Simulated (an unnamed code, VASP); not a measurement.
**Ba2SiGe in VASP and in the unnamed code**

```
Ba Si Ge
1.0
     4.35962    0.00000    0.00000
     0.00000    4.35962    0.00000
     0.00000    0.00000   18.00000
Ba Si Ge
2 1 1
Direct
  0.00000 0.50000 0.42750
  0.50000 0.00000 0.57850
  0.00000 0.50000 0.60156
  0.50000 0.00000 0.39844
```

Alike in both runs: task single point; functional PBE; k mesh 4 × 4 × 1; occupations gaussian, width 0.1 eV; no spin polarisation.

|  | VASP | unnamed code |
| --- | --- | --- |
| version | VASP 6.6.1 | unnamed code |
| potentials or method | VASP PAW PBE potentials, release 64 (Ba_sv, Si, Ge_d) | scalar-relativistic, plane waves, PAW |
| plane-wave cutoff (eV) | 520 | 420 |
| valence electrons in the cell | 38 | 38 |

```tsv
	VASP	unnamed code	unnamed code less VASP
gap on the k mesh at the Fermi level (eV)	none	none	-
rms of the force components (eV/Å)	0.461	0.435	-0.0264
```

Atom by atom the forces differ by 0.027 eV/Å (rms over components). A gap of «none» marks a metal or a gap that the smearing closes. The unnamed code's warnings: slab cell height set.

The k mesh is coarse, so the values compare programs but aren't converged. Spin-orbit coupling is off throughout.

Run times:

|  | VASP | unnamed code |
| --- | --- | --- |
| wall time | not given | 6.7 s |
| run on | 1 core | 1 thread |
| processor | Intel Xeon 6975P-C (Granite Rapids) | Intel Xeon 6975P-C (Granite Rapids) |
| launch command | `mpirun -np 1 vasp_std > vasp.out` | `dft run input.yaml --threads 1 --pin off --max-ram 2048MiB --backend cpu --events-out ev --progress --plain --runs-dir out` |

Each time is that of a single run on a host shared with other jobs, which can slow it. A run may also have computed things that aren't shown. The unnamed code was a development build. These times show the scale of the cost.
